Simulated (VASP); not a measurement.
**Sn2H3Br: relaxation of cell and atoms with PBE**

Crystal: Sn2H3Br.

```
CELL_PARAMETERS angstrom
4.00000 0.00000 0.00000
0.00000 4.00000 0.00000
0.00000 0.00000 6.80000
ATOMIC_POSITIONS crystal
Sn 0.50000 0.50000 0.80000
Sn 0.00000 0.00000 0.20000
H 0.50000 0.00000 0.00000
H 0.00000 0.50000 0.00000
H 0.50000 0.50000 0.38000
Br 0.00000 0.00000 0.65000
```

* Program: VASP 6.6.1
* Task: relaxation of cell and atoms
* Functional: PBE
* Potentials or basis: VASP PAW PBE potentials, release 64 (Sn_d, H, Br)
* Cutoff: 500 eV
* k mesh: 3 × 3 × 2
* Occupations: gaussian, width 0.15 eV
* Spin: no spin polarisation
* Dipole correction: no
* Further INCAR settings: ALGO = Normal; EDIFF = 1e-07; IBRION = 2; EDIFFG = -0.08; NSW = 36; ISIF = 3

| Item | Value |
| --- | --- |
| Relaxed volume | 17.20 Å³/atom |
| Relaxed cell | a = 3.610 Å, b = 3.610 Å, c = 7.919 Å, α = 90.00°, β = 90.00°, γ = 90.00° |
| Space group after relaxing (to 0.1 Å) | P4mm (No. 99) |
| Energy gained by relaxing | 108.0 meV/atom |
| Ionic steps | 28 |
| Pressure after relaxing | 0.0 GPa |
| Largest force after relaxing | 0.045 eV/Å |
| Band gap on the k mesh | zero (bands 19 and 20 overlap by 0.78 eV) |

Forces on the atoms (eV/Å):
```
Sn   0.000  0.000  0.025
Sn   0.000  0.000  0.043
H    0.000  0.000 -0.045
H    0.000  0.000 -0.045
H    0.000  0.000  0.010
Br   0.000  0.000  0.012
```

The path:
| step | energy change (eV) | largest force (eV/Å) | pressure (GPa) | volume (Å³) |
| --- | --- | --- | --- | --- |
| 1 | 0.0000 | 0.4023 | -1.31 | 108.80 |
| 2 | -0.0273 | 0.2899 | -0.46 | 106.49 |
| 3 | -0.0383 | 0.2311 | 0.61 | 104.02 |
| 4 | -0.0499 | 0.2450 | 0.46 | 104.47 |
| 5 | -0.0691 | 0.2858 | 0.04 | 105.82 |
| 6 | -0.0702 | 0.3586 | -0.08 | 106.25 |
| 7 | -0.0823 | 0.3931 | -0.15 | 106.53 |
| 8 | -0.1248 | 0.4891 | -0.35 | 107.36 |
| 9 | -0.2240 | 0.6372 | -0.57 | 108.95 |
| 10 | -0.3515 | 0.7103 | -0.90 | 111.82 |
| 11 | -0.3707 | 0.6773 | -0.83 | 111.76 |
| 12 | -0.4108 | 0.5954 | -0.66 | 111.54 |
| 13 | -0.4072 | 0.5228 | -0.56 | 110.88 |
| 14 | -0.4227 | 0.5245 | -0.56 | 111.27 |
| 15 | -0.4467 | 0.4853 | -0.46 | 110.76 |
| 16 | -0.5058 | 0.3696 | -0.14 | 109.26 |
| 17 | -0.5666 | 0.2570 | 0.60 | 106.29 |
| 18 | -0.5699 | 0.3642 | 0.87 | 105.42 |
| 19 | -0.5946 | 0.2581 | -0.10 | 107.08 |
| 20 | -0.5999 | 0.1920 | -0.71 | 108.26 |
| 21 | -0.6128 | 0.1831 | -0.35 | 106.80 |
| 22 | -0.6168 | 0.1662 | 0.01 | 105.71 |
| 23 | -0.6252 | 0.1564 | 0.01 | 105.14 |
| 24 | -0.6373 | 0.1350 | 0.12 | 103.46 |
| 25 | -0.6442 | 0.1093 | 0.04 | 103.30 |
| 26 | -0.6468 | 0.0997 | 0.02 | 103.12 |
| 27 | -0.6468 | 0.0999 | 0.02 | 103.14 |
| 28 | -0.6483 | 0.0453 | 0.04 | 103.19 |

Final structure:
```xyz
6
Lattice="3.6097 0.0000 0.0000 0.0000 3.6097 0.0000 0.0000 0.0000 7.9191" Properties=species:S:1:pos:R:3 pbc="T T T"
Sn    1.8049    1.8049    6.8273
Sn    0.0000    3.6097    1.8647
H     1.8049    0.0000    0.1271
H     0.0000    1.8049    0.1271
H     1.8049    1.8049    2.2354
Br    0.0000    0.0000    4.8943
```

Levels at points of the mesh, in eV from the Fermi level:
```csv
k point,band 16,band 17,band 18,band 19,band 20,band 21,band 22,band 23
"(0.00, 0.00, 0.00)",-1.83,-1.83,-0.94,0.77,2.71,2.71,3.14,4.06
"(0.00, 0.00, 0.50)",-1.81,-0.94,-0.59,0.72,2.43,2.43,2.75,4.54
```

Run time: 6 min on 1 thread of Intel(R) Xeon(R) Processor (Emerald Rapids), with other jobs on the host, peak memory 0.21 GiB.

Caveat: the k points lie up to 0.58 Å⁻¹ apart in the final cell, too coarse for converged energies and pressures of a metal; a cell axis changed by over 15 % at a fixed basis, so the end point is rough; spin-orbit coupling is left out, which moves the levels of the heavy elements; the relaxation stopped at a loose force limit of 0.08 eV/Å, so its end isn't a converged minimum.
